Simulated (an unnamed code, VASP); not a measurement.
Two plane-wave programs on Cu

File INCAR:

```
SYSTEM = Cu
PREC     = Accurate       ! precision mode
ENCUT    = 520            ! plane-wave cutoff, eV
EDIFF    = 1E-6           ! SCF threshold, eV
ISMEAR   = 0              ! smearing method
SIGMA    = 0.15           ! smearing width, eV
LREAL    = .FALSE.        ! projectors in reciprocal space
LASPH    = .TRUE.         ! aspherical terms in the spheres
NELM     = 80             ! most SCF steps
ALGO     = Fast           ! electronic algorithm
ISIF     = 2              ! what is computed and relaxed
LWAVE    = .FALSE.        ! write WAVECAR
LCHARG   = .FALSE.        ! write CHGCAR
NBANDS   = 18             ! bands
```

File KPOINTS:

```
Automatic mesh
0
G
  21 21 12
  0 0 0
```

POSCAR

```
Cu
1.0
    2.4883286535      0.0000000000      0.0000000000
   -1.2441643268      2.1549558269      0.0000000000
    0.0000000000      0.0000000000      4.0637143877
Cu
2
Direct
    0.3653525511      0.7307051023      0.2180095628
    0.6346474489      0.2692948977      0.7819904372
```

Input for the unnamed code:

```yaml
crystal:
  lattice:
    - [2.4883286535, 0.0, 0.0]
    - [-1.2441643268, 2.1549558269, 0.0]
    - [0.0, 0.0, 4.0637143877]
  atoms:
    - { symbol: Cu, position: [0.3653525511, 0.7307051023, 0.2180095628] }
    - { symbol: Cu, position: [0.6346474489, 0.2692948977, 0.7819904372] }
basis:
  ecutwfc: 520.0
kpoints:
  mp_grid: { grid: [21, 21, 12] }
hamiltonian:
  xc: lda
  pseudopotentials: { kind: paw, paw: { folder: soft_1 } }
scf:
  occupations: { method: gaussian, width: 0.15 }
output:
  forces: true
  stress: true
  eigenvalues: true
```

Change from the starting cell: mode 5 frozen in at +0.138 Å and mode 6 at -0.130 Å (largest displacements).

Alike in both runs: task single point; functional LDA; k mesh 21 × 21 × 12; occupations gaussian, width 0.15 eV; no spin polarisation.

|  | VASP | unnamed code |
| --- | --- | --- |
| version | VASP 6.6.1 | unnamed code |
| potentials or method | VASP PAW LDA potentials, release 64 (Cu) | scalar-relativistic, plane waves, PAW |
| plane-wave cutoff (eV) | 520 | 520 |
| valence electrons in the cell | 22 | 38 |

|  | VASP | unnamed code | unnamed code less VASP |
| --- | --- | --- | --- |
| gap on the k mesh at the Fermi level (eV) | none | none | - |
| pressure (GPa) | 12.7 | 11.3 | -1.40 |
| traceless stress, the component that is largest in VASP (GPa) | -10.79 | -10.76 | +0.032 |
| rms of the force components (eV/Å) | 1.832 | 1.818 | -0.0139 |

The unnamed code warns that its potentials were made for another functional, while VASP's fit it. LDA's correlation is that of Perdew and Zunger in VASP and of Perdew and Wang (1992) in the unnamed code. Atom by atom the forces differ by 0.014 eV/Å (rms over components). A gap of «none» marks a metal or a gap that the smearing closes. VASP's potentials hold 22 valence electrons a cell and the unnamed code's 38, so a difference there can come from the potentials and not from the codes.

Cost of the runs:

- unnamed code: 70 s of wall time on 1 thread of an Intel Xeon Platinum 8259CL (Skylake/Cascade Lake), started by `dft run input.yaml --threads 1 --pin off --max-ram 2048MiB --backend cpu --events-out ev --progress --plain --runs-dir out`.

Each run was timed once on a shared host, so it is rough. A run may also have computed things that aren't shown. The unnamed code was a development build.
